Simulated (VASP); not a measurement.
# Ag2BrCl (R-3m) in VASP: further runs

Runs on Ag2BrCl. Level: r2SCAN. Tasks: single point.

Program: VASP 6.6.1. These are calculated values, not measurements. Logs are shortened: lines on timing, memory, paths and dates and some standing lists are left out, and cuts for length are marked.

## (1) The cell of the first run

It takes space group R-3m (No. 166, trigonal). Conventional cell: a = 3.933 Å, b = 3.933 Å, c = 19.153 Å, α = 90.00°, β = 90.00°, γ = 120.00°. Within 3.6 Å of Cl (site symmetry -3m) lie 6 Ag at 2.74 Å. Within 3.7 Å of Br (site symmetry -3m) lie 6 Ag at 2.82 Å. Within 3.6 Å of Ag (site symmetry 3m) lie 3 Cl at 2.74 Å and 3 Br at 2.82 Å.

## (2) Single point, r2SCAN (volume changed by -6%)

The input, POSCAR:

```
Ag2BrCl
1.0
    1.9666962455      1.1354726068      6.3843089472
   -1.9666962455      1.1354726068      6.3843089472
    0.0000000000     -2.2709452135      6.3843089472
Cl Br Ag
1 1 2
Direct
    1.0000000000      0.0000000000      0.0000000000
    0.5000000000      0.5000000000      0.5000000000
    0.2536132635      0.2536132635      0.2536132635
    0.7463867365      0.7463867365      0.7463867365
```

The input, INCAR.step1:

```
PREC = Accurate
ENCUT = 520
ISMEAR = 0
SIGMA = 0.01
LREAL = F
LASPH = T
NELM = 60
NBANDS = 26
GGA = PE
ALGO = Normal
EDIFF = 1E-4
LWAVE = T
LCHARG = F
```

The input, INCAR.step2:

```
PREC = Accurate
ENCUT = 520
EDIFF = 1E-6
ISMEAR = 0
SIGMA = 0.01
LREAL = F
LASPH = T
NELM = 60
ALGO = Normal
ISIF = 2
LWAVE = F
LCHARG = F
METAGGA = R2SCAN
LMIXTAU = T
NBANDS = 26
ISTART = 1
```

The input, KPOINTS:

```
Automatic mesh
0
Gamma
  6 6 6
```

Potentials or basis: VASP PAW PBE potentials, release 64 (Cl, Br, Ag).

Run with:

```
> cat potpaw_PBE.64/Cl/POTCAR potpaw_PBE.64/Br/POTCAR potpaw_PBE.64/Ag/POTCAR > POTCAR
> cp INCAR.step1 INCAR
> mpirun -np 1 vasp_std > vasp.out
> cp INCAR.step2 INCAR
> mpirun -np 1 vasp_std > vasp.out
```

OUTCAR:

```text
PREC = Accurate
   ENCUT = 520
   EDIFF = 1E-6
   ISMEAR = 0
   LREAL = F
   LASPH = T
   NELM = 60
   ISIF = 2
   METAGGA = R2SCAN
   ISTART = 1

 ion  position               nearest neighbor table
   1  0.000  0.000  0.000-   4 2.74   4 2.74   3 2.74   3 2.74   4 2.74   3 2.74
   2  0.500  0.500  0.500-   3 2.82   3 2.82   4 2.82   4 2.82   3 2.82   4 2.82
   3  0.254  0.254  0.254-   1 2.74   1 2.74   1 2.74   2 2.82   2 2.82   2 2.82
   4  0.746  0.746  0.746-   1 2.74   1 2.74   1 2.74   2 2.82   2 2.82   2 2.82

  LATTYP: Found a trigonal (rhomboedric) cell.
 ALAT       =     6.7761783400
 COS(alpha) =     0.8315252122

  Lattice vectors:

 A1 = (   1.9666962455,   1.1354726068,   6.3843089472)
 A2 = (  -1.9666962455,   1.1354726068,   6.3843089472)
 A3 = (   0.0000000000,  -2.2709452135,   6.3843089472)

Analysis of symmetry for initial positions (statically):
=====================================================================
 Subroutine PRICEL returns:
 Original cell was already a primitive cell.

 Routine SETGRP: Setting up the symmetry group for a
 trigonal (rhombohedral) supercell.

 Subroutine GETGRP returns: Found 12 space group operations
 (whereof 12 operations were pure point group operations)
 out of a pool of 12 trial point group operations.

The static configuration has the point symmetry D_3d.

Analysis of symmetry for dynamics (positions and initial velocities):
=====================================================================
 Subroutine PRICEL returns:
 Original cell was already a primitive cell.

 Routine SETGRP: Setting up the symmetry group for a
 trigonal (rhombohedral) supercell.

 Subroutine GETGRP returns: Found 12 space group operations
 (whereof 12 operations were pure point group operations)
 out of a pool of 12 trial point group operations.

The dynamic configuration has the point symmetry D_3d.

 Subroutine INISYM returns: Found 12 space group operations
 (whereof 12 operations are pure point group operations),
 and found     1 'primitive' translations

----------------------------------------------------------------------------------------

                                     Primitive cell

  volume of cell :      85.5419

  direct lattice vectors                    reciprocal lattice vectors
     1.966696246  1.135472607  6.384308947     0.254233464  0.146781759  0.052211341
    -1.966696246  1.135472607  6.384308947    -0.254233464  0.146781759  0.052211341
     0.000000000 -2.270945214  6.384308947     0.000000000 -0.293563518  0.052211341

  length of vectors
     6.776178340  6.776178340  6.776178340     0.298170360  0.298170360  0.298170360

  position of ions in fractional coordinates (direct lattice)
     0.000000000  0.000000000  0.000000000
     0.500000000  0.500000000  0.500000000
     0.253613264  0.253613264  0.253613264
     0.746386736  0.746386736  0.746386736

  ion indices of the primitive-cell ions
   primitive index   ion index
                 1           1
                 2           2
                 3           3
                 4           4

----------------------------------------------------------------------------------------

 KPOINTS: Automatic mesh

Automatic generation of k-mesh.
 Grid dimensions read from file:
 generate k-points for:    6    6    6

 Generating k-lattice:

  Cartesian coordinates                     Fractional coordinates (reciprocal lattice)
     0.042372244  0.024463627  0.008701890     0.166666667  0.000000000 -0.000000000
    -0.042372244  0.024463627  0.008701890     0.000000000  0.166666667 -0.000000000
     0.000000000 -0.048927253  0.008701890    -0.000000000 -0.000000000  0.166666667

  Length of vectors
     0.049695060  0.049695060  0.049695060

  Shift w.r.t. Gamma in fractional coordinates (k-lattice)
     0.000000000  0.000000000  0.000000000

 Subroutine IBZKPT returns following result:
 ===========================================

 Found     32 irreducible k-points:

 Following reciprocal coordinates:
            Coordinates               Weight
  0.000000  0.000000  0.000000      1.000000
  0.166667  0.000000  0.000000      6.000000
  0.333333  0.000000  0.000000      6.000000
  0.500000  0.000000  0.000000      3.000000
  0.166667  0.166667  0.000000      6.000000
  0.333333  0.166667  0.000000     12.000000
[... 16 lines left out ...]
  0.500000  0.500000  0.166667      6.000000
 -0.333333  0.500000  0.166667     12.000000
 [... further k-points ...]
   k-points           NKPTS =     32   k-points in BZ     NKDIM =     32   number of bands    NBANDS=     26
   number of dos      NEDOS =    301   number of ions     NIONS =      4
   total plane-waves  NPLWV = 125000
   dimension x,y,z NGX =    50 NGY =   50 NGZ =   50
   dimension x,y,z NGXF=   100 NGYF=  100 NGZF=  100
   ions per type =               1   1   2
   NGX,Y,Z   is equivalent  to a cutoff of  12.27, 12.27, 12.27 a.u.
   NGXF,Y,Z  is equivalent  to a cutoff of  24.53, 24.53, 24.53 a.u.
 SYSTEM =  unknown system
   PREC   = accura    normal or accurate (medium, high low for compatibility)
   ISTART =      1    job   : 0-new  1-cont  2-samecut
   ICHARG =      0    charge: 1-file 2-atom 10-const
   ISPIN  =      1    spin polarized calculation?
   LNONCOLLINEAR =      F non collinear calculations
   LSORBIT =      F    spin-orbit coupling
   LASPH  =      T    aspherical Exc in radial PAW
   ENCUT  =  520.0 eV  38.22 Ry    6.18 a.u.  12.60 12.60 12.60*2*pi/ulx,y,z
   NELM   =     60;   NELMIN=  2; NELMDL=  0     # of ELM steps
   EDIFF  = 0.1E-05   stopping-criterion for ELM
   LREAL  =      F    real-space projection
   EDIFFG = 0.1E-04   stopping-criterion for IOM
   NSW    =      0    number of steps for IOM
   IBRION =     -1    ionic relax: 0-MD 1-quasi-New 2-CG
   NFREE  =      0    steps in history (QN), initial steepest desc. (CG)
   ISIF   =      2    stress and relaxation
   ISYM   =      2    0-nonsym 1-usesym 2-fastsym
   POTIM  = 0.5000    time-step for ionic-motion
   TEBEG  =    0.0;   TEEND  =   0.0 temperature during run
   PSTRESS=    0.0 pullay stress
   NELECT =      36.0000    total number of electrons
   NUPDOWN=      -1.0000    fix difference up-down
   EMIN   =  10.00;   EMAX   =-10.00  energy-range for DOS
   EFERMI =   0.00;   METHOD = LEGACY
   ISMEAR =     0;   SIGMA  =   0.01  broadening in eV -4-tet -1-fermi 0-gaus
   EFERMI_NEDOS =   21; number of points for ismear=-14 and -15
   IALGO  =     38    algorithm
   IMIX   =      4    mixing-type and parameters
     AMIX     =   0.40;   BMIX     =  1.00
     AMIX_MAG =   1.60;   BMIX_MAG =  1.00
  volume/ion in A,a.u.               =      21.39       144.32
  Fermi-wavevector in a.u.,A,eV,Ry     =   1.226825  2.318363 20.478124  1.505100
  Thomas-Fermi vector in A             =   2.361811
   LORBIT       =      0    0 simple, 1 ext, 2 COOP (PROOUT), +10 PAW based schemes
   METAGGA = R2SCAN    functional components
   LHFCALC =     F    Hartree Fock is set to
   AEXX    =    0.0000 exact exchange contribution
   IVDW    =     0    specifies the selected vdW correction
   LEPSILON=     F    determine dielectric tensor
   LRPA    =     F    only Hartree local field effects (RPA)
 non-spin polarized calculation
 Gauss-broadening in eV      SIGMA  =   0.01
  energy-cutoff  :      520.00
  volume of cell :       85.54
 maximum number of plane-waves:      2334
   NGX = 25   NGY = 25   NGZ = 25

 number of electron      35.9999999 magnetization

 Free energy of the ion-electron system (eV)
  ---------------------------------------------------
  ext. energy  EPLUGINS =         0.00000000
  ---------------------------------------------------
  free energy    TOTEN  =       -64.09022369 eV

  energy without entropy =      -64.09022369  energy(sigma->0) =      -64.09022369

 E-fermi :   4.1710     XC(G=0): -10.7136

 val. band max:        4.0982151801   @ k =   0.0000   0.0000   0.0000
 cond. band min:       5.3729420540   @ k =   0.0000   0.0000   0.0000
 fundamental gap:      1.2747268738
 Fermi energy:         4.1709898242

 k-point     1 :       0.0000    0.0000    0.0000
  band No.  band energies     occupation
      1     -12.0697      2.00000
      2     -11.3924      2.00000
      3      -1.6976      2.00000
      4      -0.5986      2.00000
      5      -0.5986      2.00000
      6       1.2256      2.00000
[... 18 lines left out ...]
     25      14.8990      0.00000
     26      14.9544      0.00000

 k-point     2 :       0.1667    0.0000    0.0000
  band No.  band energies     occupation
      1     -11.9803      2.00000
      2     -11.3570      2.00000
      3      -1.4277      2.00000
      4      -0.5557      2.00000
      5      -0.5427      2.00000
      6       0.0914      2.00000
[... 18 lines left out ...]
     25      14.0056      0.00000
     26      14.4000      0.00000

 k-point     3 :       0.3333    0.0000    0.0000
  band No.  band energies     occupation
      1     -11.8084      2.00000
      2     -11.2638      2.00000
      3      -1.0604      2.00000
      4      -0.8884      2.00000
      5      -0.4331      2.00000
      6      -0.4080      2.00000
[... 18 lines left out ...]
     25      13.4653      0.00000
     26      13.8722      0.00000

 k-point     4 :       0.5000    0.0000    0.0000
  band No.  band energies     occupation
      1     -11.7282      2.00000
      2     -11.2031      2.00000
      3      -1.1735      2.00000
      4      -0.9356      2.00000
      5      -0.4880      2.00000
      6      -0.3755      2.00000
[... 18 lines left out ...]
     25      13.5755      0.00000
     26      13.8775      0.00000
[... 496 lines left out ...]
      1     -11.7315      2.00000
      2     -11.1999      2.00000
      3      -1.3416      2.00000
      4      -0.6158      2.00000
      5      -0.5289      2.00000
      6      -0.3985      2.00000
[... 18 lines left out ...]
     25      13.0621      0.00000
     26      13.4876      0.00000

 k-point    23 :       0.5000    0.5000    0.1667
  band No.  band energies     occupation
      1     -11.7886      2.00000
      2     -11.2856      2.00000
      3      -1.3194      2.00000
      4      -0.9553      2.00000
      5      -0.4972      2.00000
      6      -0.2384      2.00000
[... 18 lines left out ...]
     25      12.9618      0.00000
     26      15.1819      0.00000

 k-point    24 :      -0.3333    0.5000    0.1667
  band No.  band energies     occupation
      1     -11.7280      2.00000
      2     -11.2027      2.00000
      3      -1.3950      2.00000
      4      -0.8491      2.00000
      5      -0.5776      2.00000
      6      -0.3486      2.00000
[... 18 lines left out ...]
     25      13.1501      0.00000
     26      14.9504      0.00000

 [... further k-points ...]
[... 5 lines left out ...]
  --------------------------------------------------------------------------------------
  -------------------------------------------------------------------------------------
  Total        1.8293449      1.8293449      1.7876291      0.0000000      0.0000000      0.0000000
  in kB       34.2631343     34.2631343     33.4818078      0.0000000      0.0000000      0.0000000
  external PRESSURE =      34.0026921 kB  Pullay stress =       0.0000000 kB

 VOLUME and BASIS-vectors are now :
 -----------------------------------------------------------------------------
  energy-cutoff  :      520.00
  volume of cell :       85.54
      direct lattice vectors                 reciprocal lattice vectors
     1.966696246  1.135472607  6.384308947     0.254233464  0.146781759  0.052211341
    -1.966696246  1.135472607  6.384308947    -0.254233464  0.146781759  0.052211341
     0.000000000 -2.270945214  6.384308947     0.000000000 -0.293563518  0.052211341

 POSITION                                       TOTAL-FORCE (eV/Angst)
 -----------------------------------------------------------------------------------
      0.00000      0.00000      0.00000         0.000000      0.000000      0.000000
      0.00000      0.00000      9.57646        -0.000000      0.000000      0.000000
      0.00000      0.00000      4.85744        -0.000000      0.000000      0.026093
      0.00000      0.00000     14.29549        -0.000000     -0.000000     -0.026093
 -----------------------------------------------------------------------------------
    total drift:                                0.000000      0.000000     -0.000000

  FREE ENERGIE OF THE ION-ELECTRON SYSTEM (eV)
  ---------------------------------------------------
  free  energy   TOTEN  =       -64.0902236861 eV

  energy  without entropy=      -64.0902236861  energy(sigma->0) =      -64.09022369
```

It took 6.1 min on 1 thread of Intel Xeon 6975P-C (Granite Rapids), shared host; peak memory 0.42 GiB.

What came out:

```yaml
Free_energy: -64.0902 eV
Pressure: 3.4 GPa
Largest_force: 0.026 eV/Å
Band_gap_on_the_k_mesh: 1.27 eV, direct
```

Forces in eV/Å, atoms in the order of the input:
```
Cl   0.000  0.000  0.000
Br   0.000  0.000  0.000
Ag   0.000  0.000  0.026
Ag   0.000  0.000 -0.026
```

Stress tensor (GPa, compression positive):
```
3.43 0.00 0.00
0.00 3.43 0.00
0.00 0.00 3.35
```

Caveat: the cell differs from its parent crystal (volume changed by -6%); the PAW data sets were made with another functional, which shifts forces and pressure a little. A k mesh can miss the band edges.

## (3) Single point, r2SCAN (volume changed by -3%)

The input, POSCAR:

```
Ag2BrCl
1.0
    1.9873998327      1.1474258284      6.4515171381
   -1.9873998327      1.1474258284      6.4515171381
    0.0000000000     -2.2948516568      6.4515171381
Cl Br Ag
1 1 2
Direct
    1.0000000000      0.0000000000      0.0000000000
    0.5000000000      0.5000000000      0.5000000000
    0.2536132635      0.2536132635      0.2536132635
    0.7463867365      0.7463867365      0.7463867365
```

The input, INCAR.step1:

```
SYSTEM = Ag2BrCl
PREC     = Accurate       ! precision mode
ENCUT    = 520            ! plane-wave cutoff, eV
ISMEAR   = 0              ! smearing method
SIGMA    = 0.01           ! smearing width, eV
LREAL    = .FALSE.        ! projectors in reciprocal space
LASPH    = .TRUE.         ! aspherical terms in the spheres
NELM     = 100            ! most SCF steps
NBANDS   = 26             ! bands
GGA      = PE             ! functional
ALGO     = Normal         ! electronic algorithm
EDIFF    = 1E-4           ! SCF threshold, eV
LWAVE    = .TRUE.         ! write WAVECAR
LCHARG   = .FALSE.        ! write CHGCAR
```

The input, INCAR.step2:

```
SYSTEM = Ag2BrCl
PREC     = Accurate       ! precision mode
ENCUT    = 520            ! plane-wave cutoff, eV
EDIFF    = 1E-6           ! SCF threshold, eV
ISMEAR   = 0              ! smearing method
SIGMA    = 0.01           ! smearing width, eV
LREAL    = .FALSE.        ! projectors in reciprocal space
LASPH    = .TRUE.         ! aspherical terms in the spheres
NELM     = 100            ! most SCF steps
ALGO     = Normal         ! electronic algorithm
ISIF     = 2              ! what is computed and relaxed
LWAVE    = .FALSE.        ! write WAVECAR
LCHARG   = .FALSE.        ! write CHGCAR
METAGGA  = R2SCAN         ! meta-GGA
LMIXTAU  = .TRUE.       
NBANDS   = 26             ! bands
ISTART   = 1
```

The input, KPOINTS:

```
Automatic mesh
0
G
  6 6 6
  0 0 0
```

Potentials or basis: VASP PAW PBE potentials, release 64 (Cl, Br, Ag).

Run with:

```
> cat potpaw_PBE.64/Cl/POTCAR potpaw_PBE.64/Br/POTCAR potpaw_PBE.64/Ag/POTCAR > POTCAR
> cp INCAR.step1 INCAR
> mpirun -np 1 vasp_std > vasp.out
> cp INCAR.step2 INCAR
> mpirun -np 1 vasp_std > vasp.out
```

Run time: 7.9 min. Hardware: 1 thread of Intel Xeon 6975P-C (Granite Rapids), shared host; peak memory 0.44 GiB.

Results (log left out):

```
Free energy            : -64.1325 eV
Pressure               : 1.5 GPa
Largest force          : 0.013 eV/Å
Band gap on the k mesh : 1.27 eV, direct
```

Forces on the atoms (eV/Å):
```
Cl   0.000  0.000  0.000
Br   0.000  0.000  0.000
Ag   0.000  0.000  0.013
Ag   0.000  0.000 -0.013
```

Levels at points of the mesh, in eV from the valence-band top:
```tsv
k point	band 14	band 15	band 16	band 17	band 18	band 19	band 20	band 21	band 22	band 23
(0.00, 0.00, 0.00)	-2.32	-2.32	-2.02	0.00	0.00	1.27	4.40	7.35	7.71	7.71
(0.50, 0.00, 0.00)	-2.08	-1.35	-1.28	-1.06	-0.92	4.02	4.38	6.69	7.13	8.02
(0.50, 0.50, 0.00)	-2.26	-2.13	-2.03	-0.04	-0.02	2.45	4.40	7.15	7.75	7.78
(0.50, 0.50, 0.50)	-2.20	-1.06	-1.06	-0.64	-0.64	3.35	3.47	7.84	8.16	9.23
```

Caveat: the cell differs from its parent crystal (volume changed by -3%); the PAW data sets were made with another functional, which shifts forces and pressure a little.

## (4) Single point, r2SCAN

This run uses another cell than the first one, of 22.75 Å³/atom, 1.064 times its volume.

The input, POSCAR:

```
Ag2BrCl
1.0
    2.0076808236      1.1591350639      6.5173534928
   -2.0076808236      1.1591350639      6.5173534928
    0.0000000000     -2.3182701279      6.5173534928
Cl Br Ag
1 1 2
Direct
    1.0000000000      0.0000000000      0.0000000000
    0.5000000000      0.5000000000      0.5000000000
    0.2536132635      0.2536132635      0.2536132635
    0.7463867365      0.7463867365      0.7463867365
```

The input, INCAR.step1:

```
ALGO = Normal
EDIFF = 1E-4
ENCUT = 520
GGA = PE
ISMEAR = 0
LASPH = True
LCHARG = False
LREAL = False
LWAVE = True
NBANDS = 26
NELM = 100
PREC = Accurate
SIGMA = 0.01
```

The input, INCAR.step2:

```
ALGO = Normal
EDIFF = 1E-7
ENCUT = 520
ISIF = 2
ISMEAR = 0
ISTART = 1
LASPH = True
LCHARG = False
LMIXTAU = True
LREAL = False
LWAVE = False
METAGGA = R2SCAN
NBANDS = 26
NELM = 100
PREC = Accurate
SIGMA = 0.01
```

The input, KPOINTS:

```
k-points
0
Gamma
  6 6 6
```

Run with:

```
> cat potpaw_PBE.64/Cl/POTCAR potpaw_PBE.64/Br/POTCAR potpaw_PBE.64/Ag/POTCAR > POTCAR
> cp INCAR.step1 INCAR
> mpirun -np 1 vasp_std > vasp.out
> cp INCAR.step2 INCAR
> mpirun -np 1 vasp_std > vasp.out
```

Run time: 7.8 min. Hardware: 1 thread of Intel Xeon 6975P-C (Granite Rapids), shared host; peak memory 0.47 GiB.

Results (log left out):

| Property | Result |
| --- | --- |
| Free energy | -64.1452 eV |
| Pressure | -0.1 GPa |
| Band gap on the k mesh | 1.28 eV, direct |

Forces on the atoms (eV/Å):
```
Cl   0.000  0.000  0.000
Br   0.000  0.000  0.000
Ag   0.000  0.000  0.003
Ag   0.000  0.000 -0.003
```

Levels at points of the mesh, in eV from the valence-band top:
```tsv
k point	band 15	band 16	band 17	band 18	band 19	band 20	band 21	band 22
(0.00, 0.00, 0.00)	-2.20	-1.94	0.00	0.00	1.28	4.48	7.16	7.77
(0.50, 0.00, 0.00)	-1.30	-1.21	-1.01	-0.86	4.02	4.39	6.71	7.12
(0.50, 0.50, 0.00)	-2.06	-1.94	-0.04	-0.02	2.51	4.48	6.98	7.81
(0.50, 0.50, 0.50)	-1.01	-1.01	-0.60	-0.60	3.32	3.43	7.85	8.15
```

Caveat: the PAW data sets were made with another functional, which shifts forces and pressure a little. r2SCAN opens gaps a little over a GGA but as a rule still falls short of measured ones.

## (5) The runs side by side

| cell | gap on the mesh (eV) | pressure (GPa) | largest force (eV/Å) |
| --- | --- | --- | --- |
| a = 6.776 Å, angles 33.7°, 4 atoms | 1.27 | 3.4 | 0.03 |
| a = 6.848 Å, angles 33.7°, 4 atoms | 1.27 | 1.5 | 0.01 |
| a = 6.917 Å, angles 33.7°, 4 atoms | 1.28 | -0.1 | - |

Alike in all rows: task single point; level r2SCAN; potentials or basis VASP PAW PBE potentials, release 64 (Cl, Br, Ag); no spin polarisation; k mesh 6 × 6 × 6; cutoff (eV) 520; smearing gaussian 0.01 eV.

Caveats: the PAW data sets were made with another functional, which shifts forces and pressure a little.

Total energies depend on the potentials used, so only differences within one code and one set of settings carry meaning.
